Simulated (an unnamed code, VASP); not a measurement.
## PbO2 in VASP and in the unnamed code

Contents of INCAR:

```
PREC = Accurate ; ENCUT = 600
EDIFF = 1E-6 ; ISMEAR = 0
SIGMA = 0.1 ; LREAL = False
LASPH = True ; NELM = 120
ALGO = Normal ; ISIF = 2
LWAVE = False ; LCHARG = False
GGA = PE ; IVDW = 12
NBANDS = 35 ; GGA_COMPAT = False
```

Contents of KPOINTS:

```
Automatic mesh
0
Gamma
  4 4 6
```

The input POSCAR:

```
PbO2
1.0
    4.9577000000      0.0000000000      0.0000000000
    0.0000000000      4.9577000000      0.0000000000
    0.0000000000      0.0000000000      3.3879000000
Pb O
2 4
Direct
    0.0000000000      0.0000000000      0.0000000000
    0.5000000000      0.5000000000      0.5000000000
    0.3072000000      0.3072000000      0.0000000000
    0.1928000000      0.8072000000      0.5000000000
    0.6928000000      0.6928000000      0.0000000000
    0.8072000000      0.1928000000      0.5000000000
```

Input for the unnamed code:

```yaml
crystal:
  lattice:
    - [4.9577, 0.0, 0.0]
    - [0.0, 4.9577, 0.0]
    - [0.0, 0.0, 3.3879]
  atoms:
    - { symbol: Pb, position: [0.0, 0.0, 0.0] }
    - { symbol: Pb, position: [0.5, 0.5, 0.5] }
    - { symbol: O, position: [0.3072, 0.3072, 0.0] }
    - { symbol: O, position: [0.1928, 0.8072, 0.5] }
    - { symbol: O, position: [0.6928, 0.6928, 0.0] }
    - { symbol: O, position: [0.8072, 0.1928, 0.5] }
basis:
  ecutwfc: 420
kpoints:
  mp_grid: { grid: [4, 4, 6] }
hamiltonian:
  xc: pbe
  dispersion: d3bj
  pseudopotentials: { kind: paw }
scf:
  occupations: { method: gaussian, width: 0.1 }
output:
  forces: true
  stress: true
  eigenvalues: true
```

Alike in both runs: task single point; functional PBE; dispersion D3(BJ); k mesh 4 × 4 × 6; occupations gaussian, width 0.1 eV; no spin polarisation.

|  | VASP | unnamed code |
| --- | --- | --- |
| version | VASP 6.6.1 | unnamed code |
| potentials or method | VASP PAW PBE potentials, release 64 (Pb_d, O) | scalar-relativistic, plane waves, PAW |
| plane-wave cutoff (eV) | 600 | 420 |
| valence electrons in the cell | 52 | 52 |

|  | VASP | unnamed code | unnamed code less VASP |
| --- | --- | --- | --- |
| gap on the k mesh at the Fermi level (eV) | 0.18 | 0.18 | -0.001 |
| least direct gap on the mesh (eV) | 0.65 | 0.64 | -0.016 |
| pressure (GPa) | 6.6 | 6.4 | -0.17 |
| traceless stress, the component that is largest in VASP (GPa) | 1.54 | 1.43 | -0.104 |
| rms of the force components (eV/Å) | 0.039 | 0.034 | -0.0045 |

Atom by atom the forces differ by 0.004 eV/Å (rms over components).

Spin-orbit coupling is off throughout.

Time and hardware:

- unnamed code: 4.1 s of wall time on 1 thread of an Arm Neoverse V1, started by `dft run input.yaml --threads 1 --pin off --max-ram 3072MiB --backend cpu --events-out ev --progress --plain --runs-dir out`.

Each run was timed once on a host shared with other jobs, which can slow it. A run may also have computed things that aren't shown. The unnamed code was a development build. These times show the scale of the cost.
